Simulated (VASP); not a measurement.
Wanted: the native input for a VASP 6.6.1 run.

* Task: single point
* Functional: LDA
* Potentials or basis: VASP PAW LDA potentials, release 64 (S, W_sv, Se)
* Cutoff: 400 eV
* k mesh: 12 × 12 × 1
* Occupations: gaussian, width 0.04 eV
* Spin: no spin polarisation
* Dipole correction: yes
* Further INCAR settings: ALGO = Normal; EDIFF = 1e-06; NBANDS = 20; NELMDL = -8

The structure of WSeS lies in POSCAR:

```
WSeS
1.0
    3.1557104396      0.0000000000      0.0000000000
   -1.5778552198      2.7329254076      0.0000000000
    0.0000000000      0.0000000000     24.3400000000
S W Se
1 1 1
Direct
    0.0000000000      0.0000000000      0.5599876239
    0.3333333333      0.6666666667      0.6232051764
    0.0000000000      0.0000000000      0.6934833717
```

The input as run:

INCAR

```
SYSTEM = WSeS
PREC = Accurate
ENCUT = 400
EDIFF = 1E-6
ISMEAR = 0
SIGMA = 0.04
LREAL = .False.
LASPH = .True.
NELM = 120
ALGO = Normal
ISIF = 2
LWAVE = .False.
LCHARG = .False.
LDIPOL = .True.
IDIPOL = 3
DIPOL = 0.5 0.5 0.626
GGA = CA
NBANDS = 20
GGA_COMPAT = .False.
NELMDL = -8
```

KPOINTS

```
Automatic mesh
0
Gamma
  12 12 1
  0 0 0
```

Potentials or basis: VASP PAW LDA potentials, release 64 (S, W_sv, Se).

Launch:

```console
$ cat potpaw_LDA.64/S/POTCAR potpaw_LDA.64/W_sv/POTCAR potpaw_LDA.64/Se/POTCAR > POTCAR
$ mpirun -np 1 vasp_std > vasp.out
```

Results of the run:

```json
{
  "Largest force": "0.099 eV/Å",
  "Band gap on the k mesh": "1.78 eV (least direct gap 2.03 eV)"
}
```

Caveat: spin-orbit coupling is left out, which moves the levels of the heavy elements.

Run time: 73 s on 1 thread of Intel Xeon 8481C, with other jobs on the host, peak memory 0.26 GiB.
